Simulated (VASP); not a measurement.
# Ca2SeS (P4/nmm) in VASP: a series of runs

Runs on Ca2SeS. Level: PBE. Tasks: single point.

All numbers are computed with VASP 6.6.1; they aren't measurements. Logs are shortened: lines on timing, memory, paths and dates and some standing lists are left out, and cuts for length are marked.

### 1 The cell of the first run

The structure is tetragonal, space group P4/nmm (No. 129). The conventional cell has a = 4.039 Å, b = 4.039 Å, c = 11.654 Å, α = 90.00°, β = 90.00°, γ = 90.00°. Ca (site symmetry 4mm) has 5 S at 2.86 Å and 1 Se at 2.89 Å within 3.8 Å. Ca (site symmetry 4mm) has 5 Se at 2.86 to 3.03 Å and 1 S at 2.89 Å within 3.8 Å. S (site symmetry 4mm) has 6 Ca at 2.86 to 2.89 Å within 3.8 Å. Se (site symmetry 4mm) has 6 Ca at 2.86 to 3.03 Å within 3.8 Å.

### 2 Single point, PBE

INCAR

```
SYSTEM = Ca2SeS
PREC     = Accurate       ! precision mode
ENCUT    = 400            ! plane-wave cutoff, eV
EDIFF    = 1E-6           ! SCF threshold, eV
ISMEAR   = 0              ! smearing method
SIGMA    = 0.03           ! smearing width, eV
LREAL    = .False.        ! projectors in reciprocal space
LASPH    = .True.         ! aspherical terms in the spheres
NELM     = 120            ! most SCF steps
ALGO     = Normal         ! electronic algorithm
ISIF     = 2              ! what is computed and relaxed
LWAVE    = .False.        ! write WAVECAR
LCHARG   = .True.         ! write CHGCAR
GGA      = PE             ! functional
LELF     = .True.         ! ELF
LVHAR    = .True.       
NBANDS   = 42             ! bands
GGA_COMPAT= .False.
```

KPOINTS

```
regular mesh
0
Gamma
  6 6 2
  0 0 0
```

POSCAR

```
Ca2SeS
1.0
    4.0387322467      0.0000000000      0.0000000000
    0.0000000000      4.0387322467      0.0000000000
    0.0000000000      0.0000000000     11.6541926152
Ca S Se
4 2 2
Direct
    0.0000000000      0.0000000000      0.0000000000
    0.5000000000      0.5000000000      0.2450461446
    0.0000000000      0.0000000000      0.4925965409
    0.5000000000      0.5000000000      0.7524496037
    0.5000000000      0.5000000000      0.0000000000
    0.0000000000      0.0000000000      0.2450461446
    0.5000000000      0.5000000000      0.4925965409
    0.0000000000      0.0000000000      0.7524496037
```

Potentials or basis: VASP PAW PBE potentials, release 64 (Ca_sv, S, Se).

The run is started by

```console
$ cat potpaw_PBE.64/Ca_sv/POTCAR potpaw_PBE.64/S/POTCAR potpaw_PBE.64/Se/POTCAR > POTCAR
$ mpirun -np 1 vasp_std > vasp.out
```

OUTCAR:

```text
SYSTEM = Ca2SeS
   PREC = Accurate
   ENCUT = 400
   EDIFF = 1E-6
   ISMEAR = 0
   LREAL = .False.
   LASPH = .True.
   NELM = 120
   ISIF = 2
   GGA = PE

 ion  position               nearest neighbor table
   1  0.000  0.000  0.000-   5 2.86   5 2.86   5 2.86   5 2.86   6 2.86   8 2.89
   2  0.500  0.500  0.245-   6 2.86   6 2.86   6 2.86   6 2.86   5 2.86   7 2.89
   3  0.000  0.000  0.493-   7 2.86   7 2.86   7 2.86   7 2.86   6 2.89
   4  0.500  0.500  0.752-   8 2.86   8 2.86   8 2.86   8 2.86   5 2.89
   5  0.500  0.500  0.000-   1 2.86   1 2.86   1 2.86   1 2.86   2 2.86   4 2.89
   6  0.000  0.000  0.245-   2 2.86   2 2.86   2 2.86   2 2.86   1 2.86   3 2.89
   7  0.500  0.500  0.493-   3 2.86   3 2.86   3 2.86   3 2.86   2 2.89
   8  0.000  0.000  0.752-   4 2.86   4 2.86   4 2.86   4 2.86   1 2.89

  LATTYP: Found a simple tetragonal cell.
 ALAT       =     4.0387322467
 C/A-ratio  =     2.8856066467

  Lattice vectors:

 A1 = (   4.0387322467,   0.0000000000,   0.0000000000)
 A2 = (   0.0000000000,   4.0387322467,   0.0000000000)
 A3 = (   0.0000000000,   0.0000000000,  11.6541926152)

Analysis of symmetry for initial positions (statically):
=====================================================================
 Subroutine PRICEL returns:
 Original cell was already a primitive cell.

 Routine SETGRP: Setting up the symmetry group for a
 simple tetragonal supercell.

 Subroutine GETGRP returns: Found 16 space group operations
 (whereof  8 operations were pure point group operations)
 out of a pool of 16 trial point group operations.

The static configuration has the point symmetry C_4v.
 The point group associated with its full space group is D_4h.

Analysis of symmetry for dynamics (positions and initial velocities):
=====================================================================
 Subroutine PRICEL returns:
 Original cell was already a primitive cell.

 Routine SETGRP: Setting up the symmetry group for a
 simple tetragonal supercell.

 Subroutine GETGRP returns: Found 16 space group operations
 (whereof  8 operations were pure point group operations)
 out of a pool of 16 trial point group operations.

The dynamic configuration has the point symmetry C_4v.
 The point group associated with its full space group is D_4h.

 Subroutine INISYM returns: Found 16 space group operations
 (whereof  8 operations are pure point group operations),
 and found     1 'primitive' translations

----------------------------------------------------------------------------------------

                                     Primitive cell

  volume of cell :     190.0957

  direct lattice vectors                    reciprocal lattice vectors
     4.038732247  0.000000000  0.000000000     0.247602450  0.000000000  0.000000000
     0.000000000  4.038732247  0.000000000     0.000000000  0.247602450  0.000000000
     0.000000000  0.000000000 11.654192615     0.000000000  0.000000000  0.085806030

  length of vectors
     4.038732247  4.038732247 11.654192615     0.247602450  0.247602450  0.085806030

  position of ions in fractional coordinates (direct lattice)
     0.000000000  0.000000000  0.000000000
     0.500000000  0.500000000  0.245046145
     0.000000000  0.000000000  0.492596541
     0.500000000  0.500000000  0.752449604
     0.500000000  0.500000000  0.000000000
     0.000000000  0.000000000  0.245046145
     0.500000000  0.500000000  0.492596541
     0.000000000  0.000000000  0.752449604

  ion indices of the primitive-cell ions
   primitive index   ion index
                 1           1
                 2           2
                 3           3
                 4           4
                 5           5
                 6           6
                 7           7
                 8           8

----------------------------------------------------------------------------------------

 KPOINTS: regular mesh

Automatic generation of k-mesh.
 Grid dimensions read from file:
 generate k-points for:    6    6    2

 Generating k-lattice:

  Cartesian coordinates                     Fractional coordinates (reciprocal lattice)
     0.041267075  0.000000000  0.000000000     0.166666667  0.000000000  0.000000000
     0.000000000  0.041267075  0.000000000     0.000000000  0.166666667  0.000000000
     0.000000000  0.000000000  0.042903015     0.000000000  0.000000000  0.500000000

  Length of vectors
     0.041267075  0.041267075  0.042903015

  Shift w.r.t. Gamma in fractional coordinates (k-lattice)
     0.000000000  0.000000000  0.000000000

 Subroutine IBZKPT returns following result:
 ===========================================

 Found     20 irreducible k-points:

 Following reciprocal coordinates:
            Coordinates               Weight
  0.000000  0.000000  0.000000      1.000000
  0.166667  0.000000  0.000000      4.000000
  0.333333  0.000000  0.000000      4.000000
  0.500000  0.000000  0.000000      2.000000
  0.166667  0.166667  0.000000      4.000000
  0.333333  0.166667  0.000000      8.000000
[... 12 lines left out ...]
  0.500000  0.333333  0.500000      4.000000
  0.500000  0.500000  0.500000      1.000000
   k-points           NKPTS =     20   k-points in BZ     NKDIM =     20   number of bands    NBANDS=     42
   number of dos      NEDOS =    301   number of ions     NIONS =      8
   total plane-waves  NPLWV =  62720
   dimension x,y,z NGX =    28 NGY =   28 NGZ =   80
   dimension x,y,z NGXF=    56 NGYF=   56 NGZF=  160
   ions per type =               4   2   2
   NGX,Y,Z   is equivalent  to a cutoff of  11.53, 11.53, 11.41 a.u.
   NGXF,Y,Z  is equivalent  to a cutoff of  23.05, 23.05, 22.82 a.u.
 SYSTEM =  Ca2SeS
   PREC   = accura    normal or accurate (medium, high low for compatibility)
   ISTART =      0    job   : 0-new  1-cont  2-samecut
   ICHARG =      2    charge: 1-file 2-atom 10-const
   ISPIN  =      1    spin polarized calculation?
   LNONCOLLINEAR =      F non collinear calculations
   LSORBIT =      F    spin-orbit coupling
   LASPH  =      T    aspherical Exc in radial PAW
   ENCUT  =  400.0 eV  29.40 Ry    5.42 a.u.   6.59  6.59 19.01*2*pi/ulx,y,z
   NELM   =    120;   NELMIN=  2; NELMDL= -5     # of ELM steps
   EDIFF  = 0.1E-05   stopping-criterion for ELM
   LREAL  =      F    real-space projection
   EDIFFG = 0.1E-04   stopping-criterion for IOM
   NSW    =      0    number of steps for IOM
   IBRION =     -1    ionic relax: 0-MD 1-quasi-New 2-CG
   NFREE  =      0    steps in history (QN), initial steepest desc. (CG)
   ISIF   =      2    stress and relaxation
   ISYM   =      2    0-nonsym 1-usesym 2-fastsym
   POTIM  = 0.5000    time-step for ionic-motion
   TEBEG  =    0.0;   TEEND  =   0.0 temperature during run
   PSTRESS=    0.0 pullay stress
   NELECT =      64.0000    total number of electrons
   NUPDOWN=      -1.0000    fix difference up-down
   EMIN   =  10.00;   EMAX   =-10.00  energy-range for DOS
   EFERMI =   0.00;   METHOD = LEGACY
   ISMEAR =     0;   SIGMA  =   0.03  broadening in eV -4-tet -1-fermi 0-gaus
   EFERMI_NEDOS =   21; number of points for ismear=-14 and -15
   IALGO  =     38    algorithm
   IMIX   =      4    mixing-type and parameters
     AMIX     =   0.40;   BMIX     =  1.00
     AMIX_MAG =   1.60;   BMIX_MAG =  1.00
  volume/ion in A,a.u.               =      23.76       160.35
  Fermi-wavevector in a.u.,A,eV,Ry     =   1.138878  2.152168 17.647357  1.297044
  Thomas-Fermi vector in A             =   2.275583
   LORBIT       =      0    0 simple, 1 ext, 2 COOP (PROOUT), +10 PAW based schemes
   GGA     = PE    functional components
   LHFCALC =     F    Hartree Fock is set to
   AEXX    =    0.0000 exact exchange contribution
   IVDW    =     0    specifies the selected vdW correction
   LEPSILON=     F    determine dielectric tensor
   LRPA    =     F    only Hartree local field effects (RPA)
 non-spin polarized calculation
 Gauss-broadening in eV      SIGMA  =   0.03
  energy-cutoff  :      400.00
  volume of cell :      190.10
 maximum number of plane-waves:      3480
 NGX is ok and might be reduce to    28
   NGX = 13   NGY = 13   NGZ = 39

 number of electron      63.9999999 magnetization

 Free energy of the ion-electron system (eV)
  ---------------------------------------------------
  ext. energy  EPLUGINS =         0.00000000
  ---------------------------------------------------
  free energy    TOTEN  =       -39.48768936 eV

  energy without entropy =      -39.48768936  energy(sigma->0) =      -39.48768936

 E-fermi :   2.9795     XC(G=0):  -9.3562

 val. band max:        2.8223508010   @ k =   0.0000   0.0000   0.0000
 cond. band min:       4.8956331914   @ k =   0.0000   0.0000   0.0000
 fundamental gap:      2.0732823904
 Fermi energy:         2.9795100798

 k-point     1 :       0.0000    0.0000    0.0000
  band No.  band energies     occupation
      1     -36.6153      2.00000
      2     -36.6103      2.00000
      3     -36.5748      2.00000
      4     -36.5676      2.00000
      5     -17.7105      2.00000
      6     -17.6676      2.00000
[... 34 lines left out ...]
     41       7.3517      0.00000
     42       7.7276      0.00000

 k-point     2 :       0.1667    0.0000    0.0000
  band No.  band energies     occupation
      1     -36.6139      2.00000
      2     -36.6095      2.00000
      3     -36.5734      2.00000
      4     -36.5673      2.00000
      5     -17.7031      2.00000
      6     -17.6957      2.00000
[... 34 lines left out ...]
     41       8.0556      0.00000
     42       8.1151      0.00000

 k-point     3 :       0.3333    0.0000    0.0000
  band No.  band energies     occupation
      1     -36.6108      2.00000
      2     -36.6083      2.00000
      3     -36.5704      2.00000
      4     -36.5669      2.00000
      5     -17.7460      2.00000
      6     -17.7428      2.00000
[... 34 lines left out ...]
     41       8.3947      0.00000
     42       8.5081      0.00000

 k-point     4 :       0.5000    0.0000    0.0000
  band No.  band energies     occupation
      1     -36.6085      2.00000
      2     -36.6085      2.00000
      3     -36.5678      2.00000
      4     -36.5678      2.00000
      5     -17.7693      2.00000
      6     -17.7693      2.00000
[... 664 lines left out ...]
     41       8.8060      0.00000
     42       8.8204      0.00000

 k-point    19 :       0.5000    0.3333    0.5000
  band No.  band energies     occupation
      1     -36.6056      2.00000
      2     -36.6056      2.00000
      3     -36.5652      2.00000
      4     -36.5652      2.00000
      5     -17.7301      2.00000
      6     -17.7301      2.00000
[... 34 lines left out ...]
     41       8.7905      0.00000
     42       8.8025      0.00000

 k-point    20 :       0.5000    0.5000    0.5000
  band No.  band energies     occupation
      1     -36.6046      2.00000
      2     -36.6046      2.00000
      3     -36.5644      2.00000
      4     -36.5644      2.00000
      5     -17.7248      2.00000
      6     -17.7248      2.00000
[... 34 lines left out ...]
     41       8.6604      0.00000
     42       8.6762      0.00000

------------------------ aborting loop because EDIFF is reached ----------------------------------------

  FORCE on cell =-STRESS in cart. coord.  units (eV):
  Direction    XX          YY          ZZ          XY          YZ          ZX
  --------------------------------------------------------------------------------------
  -------------------------------------------------------------------------------------
  Total        4.3776388      4.3776388      1.6381977      0.0000000      0.0000000      0.0000000
  in kB       36.8959067     36.8959067     13.8071669      0.0000000      0.0000000      0.0000000
  external PRESSURE =      29.1996601 kB  Pullay stress =       0.0000000 kB

 VOLUME and BASIS-vectors are now :
 -----------------------------------------------------------------------------
  energy-cutoff  :      400.00
  volume of cell :      190.10
      direct lattice vectors                 reciprocal lattice vectors
     4.038732247  0.000000000  0.000000000     0.247602450  0.000000000  0.000000000
     0.000000000  4.038732247  0.000000000     0.000000000  0.247602450  0.000000000
     0.000000000  0.000000000 11.654192615     0.000000000  0.000000000  0.085806030

 POSITION                                       TOTAL-FORCE (eV/Angst)
 -----------------------------------------------------------------------------------
      0.00000      0.00000      0.00000        -0.000000     -0.000000      0.310398
      2.01937      2.01937      2.85581         0.000000      0.000000     -0.310398
      0.00000      0.00000      5.74081        -0.000000      0.000000     -0.088968
      2.01937      2.01937      8.76919        -0.000000     -0.000000      0.088968
      2.01937      2.01937      0.00000        -0.000000      0.000000     -0.063476
      0.00000      0.00000      2.85581        -0.000000     -0.000000      0.063476
      2.01937      2.01937      5.74081        -0.000000     -0.000000      0.312989
      0.00000      0.00000      8.76919        -0.000000      0.000000     -0.312989
 -----------------------------------------------------------------------------------
    total drift:                                0.000000      0.000000     -0.000001

  FREE ENERGIE OF THE ION-ELECTRON SYSTEM (eV)
  ---------------------------------------------------
  free  energy   TOTEN  =       -39.4876893634 eV

  energy  without entropy=      -39.4876893634  energy(sigma->0) =      -39.48768936
```

It took 3.7 min on 1 thread of Intel Xeon 8259CL, shared host; peak memory 0.25 GiB.

Results:

```
Free energy            : -39.4877 eV
Pressure               : 2.9 GPa
Largest force          : 0.313 eV/Å
Band gap on the k mesh : 2.07 eV
```

Forces in eV/Å, atoms in the order of the input:
```
Ca   0.000  0.000  0.310
Ca   0.000  0.000 -0.310
Ca   0.000  0.000 -0.089
Ca   0.000  0.000  0.089
S    0.000  0.000 -0.063
S    0.000  0.000  0.063
Se   0.000  0.000  0.313
Se   0.000  0.000 -0.313
```

A k mesh can miss the band edges.

### 3 Single point, PBE

This run uses another cell than the first one, of 23.98 Å³/atom.

INCAR

```
SYSTEM = Ca2SeS
  ALGO = Normal
  EDIFF = 1E-6
  ENCUT = 400
  GGA = PE
  GGA_COMPAT = .FALSE.
  ISIF = 2
  ISMEAR = 0
  LASPH = .TRUE.
  LCHARG = .TRUE.
  LELF = .TRUE.
  LREAL = .FALSE.
  LVHAR = .TRUE.
  LWAVE = .FALSE.
  NBANDS = 42
  NELM = 120
  PREC = Accurate
  SIGMA = 0.03
```

KPOINTS

```
k-points
0
G
  6 6 2
  0 0 0
```

POSCAR

```
Ca2SeS
1.0
    4.0387322467      0.0000000000      0.0000000000
    0.0000000000      4.0387322467      0.0000000000
    0.0000000000      0.0000000000     11.7618633072
Ca S Se
4 2 2
Direct
    0.0000000000      0.0000000000      0.0028621190
    0.5000000000      0.5000000000      0.2421840256
    0.0000000000      0.0000000000      0.4912271125
    0.5000000000      0.5000000000      0.7538190321
    0.5000000000      0.5000000000      0.0000609260
    0.0000000000      0.0000000000      0.2449852186
    0.5000000000      0.5000000000      0.4956525712
    0.0000000000      0.0000000000      0.7493935734
```

Potentials or basis: VASP PAW PBE potentials, release 64 (Ca_sv, S, Se).

The run is started by

```console
$ cat potpaw_PBE.64/Ca_sv/POTCAR potpaw_PBE.64/S/POTCAR potpaw_PBE.64/Se/POTCAR > POTCAR
$ mpirun -np 1 vasp_std > vasp.out
```

It took 4 min on 1 thread of Intel Xeon 8259CL, shared host; peak memory 0.26 GiB.

The run converged. Its results:

```
Free energy            : -39.5184 eV
Pressure               : 2.4 GPa
Band gap on the k mesh : 2.03 eV (least direct gap 2.04 eV)
```

Forces in eV/Å, atoms in the order of the input:
```
Ca   0.000  0.000 -0.002
Ca   0.000  0.000  0.002
Ca   0.000  0.000 -0.002
Ca   0.000  0.000  0.002
S    0.000  0.000  0.001
S    0.000  0.000 -0.001
Se   0.000  0.000  0.000
Se   0.000  0.000  0.000
```

Stress tensor (GPa, compression positive):
```
3.47 0.00 0.00
0.00 3.47 0.00
0.00 0.00 0.18
```

Levels at points of the mesh, in eV from the valence-band top:
| k point | band 28 | band 29 | band 30 | band 31 | band 32 | band 33 | band 34 | band 35 | band 36 | band 37 |
| --- | --- | --- | --- | --- | --- | --- | --- | --- | --- | --- |
| (0.00, 0.00, 0.00) | -0.53 | -0.53 | -0.12 | 0.00 | 0.00 | 2.04 | 2.72 | 2.73 | 3.66 | 3.70 |
| (0.50, 0.00, 0.00) | -1.44 | -1.31 | -1.31 | -1.15 | -1.15 | 4.75 | 4.75 | 4.93 | 4.93 | 5.15 |
| (0.50, 0.50, 0.00) | -1.71 | -1.05 | -1.05 | -0.97 | -0.97 | 2.03 | 2.03 | 4.35 | 4.35 | 4.41 |
| (0.00, 0.00, 0.50) | -0.79 | -0.39 | -0.39 | -0.09 | -0.09 | 2.21 | 2.24 | 3.28 | 3.45 | 4.26 |
| (0.50, 0.00, 0.50) | -1.44 | -1.34 | -1.34 | -1.15 | -1.15 | 4.50 | 4.50 | 4.74 | 4.74 | 5.39 |
| (0.50, 0.50, 0.50) | -1.51 | -1.36 | -1.36 | -1.21 | -1.21 | 2.74 | 2.74 | 2.85 | 2.85 | 5.45 |

A k mesh can miss the band edges.
